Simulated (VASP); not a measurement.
A run of VASP 6.6.1 is set up as follows.

File INCAR:

```
SYSTEM = Al18H2O
  PREC = Accurate
  ENCUT = 520
  EDIFF = 1E-6
  ISMEAR = 0
  SIGMA = 0.15
  LREAL = .FALSE.
  LASPH = .TRUE.
  NELM = 120
  ALGO = Normal
  ISIF = 2
  LWAVE = .FALSE.
  LCHARG = .FALSE.
  GGA = PE
  NBANDS = 47
  GGA_COMPAT = .FALSE.
  NELMDL = -8
```

The input KPOINTS:

```
regular mesh
0
G
  5 4 1
  0 0 0
```

Contents of POSCAR:

```
Al18H2O
1.0
    5.7275650000      0.0000000000      0.0000000000
    4.2956740000      7.4403250000      0.0000000000
    0.0000000000      0.0000000000     15.6765370000
Al O H
18 1 2
Direct
    0.1666665958      0.1111111410      0.0637895984
    0.6666666831      0.1111111410      0.0637895984
    0.1666667458      0.4444444295      0.0637895984
    0.6666666585      0.4444444295      0.0637895984
    0.1666666204      0.7777778524      0.0637895984
    0.6666667077      0.7777778524      0.0637895984
   -0.0534219977      0.2993753633      0.2148963767
    0.4479185966      0.2988083182      0.2150880006
   -0.0538047150      0.6313575012      0.2156876228
    0.4502376173      0.6328245070      0.2163601566
   -0.0539363798      0.9638732179      0.2149297386
    0.4462876803      0.9629500055      0.2164069781
    0.0975613770      0.0726647021      0.3619971681
    0.5976424817      0.0733805311      0.3624980441
    0.0952288132      0.4079219658      0.3631708967
    0.5995319912      0.4054654871      0.3632353880
    0.0947368889      0.7406512484      0.3621376328
    0.5953708846      0.7381764909      0.3777056757
    0.5728937016      0.7570719021      0.5227470200
    0.7522900678      0.7270527833      0.5417379489
    0.4579451125      0.8871570798      0.5287072649
```

Potentials or basis: VASP PAW PBE potentials, release 64 (Al, O, H).

Command:

```sh
$ cat potpaw_PBE.64/Al/POTCAR potpaw_PBE.64/O/POTCAR potpaw_PBE.64/H/POTCAR > POTCAR
$ mpirun -np 1 vasp_std > vasp.out
```

**Question.** Predict the band gap on the k mesh.

**Answer.** Zero (bands 31 and 32 overlap by 0.81 eV).

**Question.** Predict the largest force.

**Answer.** 0.350 eV/Å.

Forces in eV/Å, atoms in the order of the input:
```
Al   0.018 -0.014  0.007
Al  -0.035 -0.022 -0.006
Al  -0.023  0.023 -0.009
Al  -0.033  0.011 -0.003
Al  -0.027 -0.021  0.006
Al  -0.031  0.001  0.009
Al   0.009  0.013  0.002
Al   0.012  0.007 -0.002
Al   0.006  0.006  0.000
Al   0.013  0.007 -0.004
Al   0.012  0.005  0.000
Al   0.007  0.004 -0.001
Al   0.013 -0.008  0.005
Al   0.006 -0.002  0.004
Al   0.005  0.004  0.001
Al   0.008 -0.003 -0.001
Al   0.007 -0.001  0.012
Al  -0.006 -0.014  0.007
O   -0.266 -0.121 -0.193
H    0.226  0.033  0.095
H    0.076  0.093  0.069
```

Caveat: there is no dipole correction, which matters where the two faces differ.

The PBE single point behind this (21 atoms in its input) took 9.5 min (wall time) on one MPI rank of virtual AMD Turin. The host was shared with other jobs, which can slow a run.
